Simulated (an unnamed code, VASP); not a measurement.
# AlAs in VASP and in the unnamed code

The input INCAR:

```
PREC = Accurate
ENCUT = 500
EDIFF = 1E-6
ISMEAR = 0
SIGMA = 0.01
LREAL = False
LASPH = True
NELM = 120
ALGO = Normal
ISIF = 2
LWAVE = False
LCHARG = False
GGA = PE
NBANDS = 11
GGA_COMPAT = False
```

The input KPOINTS:

```
regular mesh
0
Gamma
  4 4 4
```

POSCAR

```
AlAs
1.0
    0.0000000000      2.8549159000      2.8549159000
    2.8549159000      0.0000000000      2.8549159000
    2.8549159000      2.8549159000      0.0000000000
Al As
1 1
Direct
    0.0000000000      0.0000000000      0.0000000000
    0.2500000000      0.2500000000      0.2500000000
```

Input for the unnamed code:

```yaml
crystal:
  lattice:
    - [0.0, 2.8549159, 2.8549159]
    - [2.8549159, 0.0, 2.8549159]
    - [2.8549159, 2.8549159, 0.0]
  atoms:
    - { symbol: Al, position: [0.0, 0.0, 0.0] }
    - { symbol: As, position: [0.25, 0.25, 0.25] }
basis:
  precision: f64
  xc_grid: 2
  ecutwfc: 700
  ecutrho_ratio: 4
kpoints:
  mp_grid: { grid: [4, 4, 4], shift: [0, 0, 0] }
hamiltonian:
  xc: pbe
  dispersion: none
  pseudopotentials:
    kind: paw
    paw:
      Al: "pseudopotentials/Al.paw"
      As: "pseudopotentials/As.paw"
magnetization:
  spin_polarized: false
scf:
  lower_state_search: "off"
  max_iter: 200
  occupations: { method: fixed }
  convergence: { dr2_threshold: "1e-10 eV" }
output:
  forces: true
  stress: true
  eigenvalues: true
```

Alike in both runs: task single point; functional PBE; k mesh 4 × 4 × 4; no spin polarisation.

|  | VASP | unnamed code |
| --- | --- | --- |
| version | VASP 6.6.1 | unnamed-code-dev |
| potentials or method | VASP PAW PBE potentials, release 64 (Al, As), cutoff 500 eV | hard PAW set made for 700 eV |
| occupations | gaussian, width 0.01 eV | fixed |

|  | VASP | unnamed code | unnamed code less VASP |
| --- | --- | --- | --- |
| gap on the k mesh at the Fermi level (eV) | 1.45 | 1.46 | +0.007 |

The k mesh is coarse, so the values compare programs but aren't converged.
